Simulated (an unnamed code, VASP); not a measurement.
**Two plane-wave programs on AlGaN2**

File INCAR:

```
PREC = Accurate
ENCUT = 600
EDIFF = 1E-6
ISMEAR = 0
SIGMA = 0.05
LREAL = False
LASPH = True
NELM = 120
ALGO = Normal
ISIF = 2
LWAVE = False
LCHARG = False
NBANDS = 21
GGA_COMPAT = False
```

The input KPOINTS:

```
regular mesh
0
Gamma
  8 8 6
```

POSCAR

```
AlGaN2
1.0
    3.0564971236     -0.0296150272      0.0875760283
   -0.0296150272      2.9376656109     -0.0140469546
    0.1232510172     -0.0197691249      4.5026660037
Al Ga N
1 1 2
Direct
    0.4794837295      0.5850866136      0.4979772824
   -0.0060294794      0.0077637205     -0.0198076390
    0.5347445952      0.0426978606      0.7543656016
   -0.0081988452      0.3644518053      0.2674647550
```

Input for the unnamed code:

```yaml
crystal:
  lattice:
    - [3.0564971236, -0.0296150272, 0.0875760283]
    - [-0.0296150272, 2.9376656109, -0.0140469546]
    - [0.1232510172, -0.0197691249, 4.5026660037]
  atoms:
    - { symbol: Al, position: [0.4794837295, 0.5850866136, 0.4979772824] }
    - { symbol: Ga, position: [-0.0060294794, 0.0077637205, -0.019807639] }
    - { symbol: "N", position: [0.5347445952, 0.0426978606, 0.7543656016] }
    - { symbol: "N", position: [-0.0081988452, 0.3644518053, 0.267464755] }
basis:
  ecutwfc: 420
kpoints:
  mp_grid: { grid: [8, 8, 6] }
hamiltonian:
  xc: lda
scf:
  occupations: { method: gaussian, width: 0.05 }
output:
  forces: true
  stress: true
  eigenvalues: true
```

Change from the starting cell: all atoms moved at random (sigma 0.3 Å a component), cell strained at random (sigma 0.05).

Alike in both runs: task single point; functional LDA; k mesh 8 × 8 × 6; occupations gaussian, width 0.05 eV; no spin polarisation.

```csv
,VASP,unnamed code
version,VASP 6.6.1,unnamed code
potentials or method,"VASP PAW LDA potentials, release 64 (Al, Ga_d, N), cutoff 600 eV","scalar-relativistic, plane waves, PAW"
valence electrons in the cell,26,26
```

|  | VASP | unnamed code | unnamed code less VASP |
| --- | --- | --- | --- |
| gap on the k mesh at the Fermi level (eV) | 1.69 | 1.71 | +0.018 |
| least direct gap on the mesh (eV) | 1.77 | 1.76 | -0.004 |
| pressure (GPa) | 21.4 | 20.4 | -1.03 |
| traceless stress, the component that is largest in VASP (GPa) | 22.97 | 22.38 | -0.590 |
| rms of the force components (eV/Å) | 2.985 | 2.945 | -0.0400 |

LDA's correlation is that of Perdew and Zunger in VASP and of Perdew and Wang (1992) in the unnamed code. Atom by atom the forces differ by 0.044 eV/Å (rms over components).

Time and hardware:

|  | unnamed code | VASP |
| --- | --- | --- |
| wall time | 9.4 s | not given |
| run on | 1 thread | 1 core |
| processor | Intel Xeon Platinum 8488C (Sapphire Rapids) | Intel Xeon 6975P-C |
| launch command | `dft run input.yaml --threads 1 --pin off --max-ram 2560MiB --backend cpu --events-out ev --progress --plain --runs-dir out` | `mpirun -np 1 vasp_std > vasp.out` |

Each run was timed once on a shared host, so it is rough. A time includes anything else that the run computed. The unnamed code was a development build. These times show the scale of the cost.
